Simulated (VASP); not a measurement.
Wanted: the native input for a VASP 6.6.1 run.

| Property | Result |
| --- | --- |
| Task | single point |
| Functional | PBEsol |
| Potentials or basis | VASP PAW PBE potentials, release 64 (Mo_sv, S) |
| Cutoff | 520 eV |
| k mesh | 12 × 12 × 2 |
| Occupations | gaussian, width 0.05 eV |
| Spin | no spin polarisation |
| Dipole correction | no |
| Further INCAR settings | ALGO = Normal; EDIFF = 1e-06; NBANDS = 35 |

The structure of MoS2 lies in POSCAR:

```
MoS2
1.0
    3.1414322073      0.0000000000      0.0000000000
   -1.5707161036      2.7205600958      0.0000000000
    0.0000000000      0.0000000000     12.5788196111
Mo S
2 4
Direct
    0.3492496405      0.6825829738      0.2500000000
    0.6666666667      0.3333333333      0.7500000000
    0.3333333333      0.6666666667      0.6260538431
    0.6666666667      0.3333333333      0.1260538431
    0.3333333333      0.6666666667      0.8739461569
    0.6666666667      0.3333333333      0.3739461569
```

This cell differs from its parent crystal: atom 1 (Mo) moved -0.050 Å towards its neighbour atom 1 (Mo) at 3.141 Å.

The input as run:

INCAR

```
  ALGO = Normal
  EDIFF = 1E-6
  ENCUT = 520
  GGA = PS
  ISIF = 2
  ISMEAR = 0
  LASPH = True
  LCHARG = False
  LREAL = False
  LWAVE = False
  NBANDS = 35
  NELM = 100
  PREC = Accurate
  SIGMA = 0.05
```

KPOINTS

```
k-points
0
Gamma
  12 12 2
```

Potentials or basis: VASP PAW PBE potentials, release 64 (Mo_sv, S).

Launch:

```sh
$ cat potpaw_PBE.64/Mo_sv/POTCAR potpaw_PBE.64/S/POTCAR > POTCAR
$ mpirun -np 1 vasp_std > vasp.out
```

Results of the run:

- Pressure: 0.0 GPa
- Largest force: 1.044 eV/Å
- Band gap on the k mesh: 0.97 eV (least direct gap 1.74 eV)

Caveat: the cell differs from its parent crystal (atom 1 (Mo) moved -0.050 Å towards its neighbour atom 1 (Mo) at 3.141 Å); the PAW data sets were made with another functional, which shifts forces and pressure a little; this functional lacks dispersion, which binds layers or chains, so the pressure and a relaxed spacing across them are unreliable.

It took 11 min on 1 thread of AMD EPYC (Zen 3), with other jobs on the host, peak memory 0.5 GiB.
